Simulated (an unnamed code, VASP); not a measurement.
## Au: VASP beside the unnamed code

```xyz
2
Lattice="2.7936 0.0000 0.0000 -1.3968 2.4193 0.0000 0.0000 0.0000 4.7906" Properties=species:S:1:pos:R:3 pbc="T T T"
Au    0.0000    1.6129    3.5929
Au    1.3968    0.8064    1.1976
```

Change from the starting cell: strain -0.025 along x and y, +0.000 along z, atoms carried along.

Alike in both runs: task single point; functional PBEsol; k mesh 24 × 24 × 12; occupations gaussian, width 0.15 eV; no spin polarisation.

```csv
,VASP,unnamed code
version,VASP 6.6.1,unnamed code
potentials or method,"VASP PAW PBE potentials, release 64 (Au)","scalar-relativistic, plane waves, PAW"
plane-wave cutoff (eV),520,420
valence electrons in the cell,22,38
```

```csv
,VASP,unnamed code,unnamed code less VASP
gap on the k mesh at the Fermi level (eV),none,none,-
pressure (GPa),10.0,10.4,+0.34
"traceless stress, the component that is largest in VASP (GPa)",-2.35,-2.34,+0.008
```

VASP's potentials were made for PBE, not for PBEsol. A gap of «none» marks a metal or a gap that the smearing closes. The functional is the same, so the differences come from potentials, cutoffs and numerics. VASP's potentials hold 22 valence electrons a cell and the unnamed code's 38, so a difference there can come from the potentials and not from the codes.

Neither program's run includes spin-orbit coupling.

How long it took:

- unnamed code: 3.5 s of wall time on 2 threads of an Intel Xeon 6975P-C (Granite Rapids), started by `dft run input.yaml --threads 2 --pin off --max-ram 5120MiB --backend cpu --events-out ev --progress --plain --runs-dir out`.

Each run was timed once on a shared host, so it is rough. A run may also have computed things that aren't shown. The unnamed code was a development build. These times show the scale of the cost.
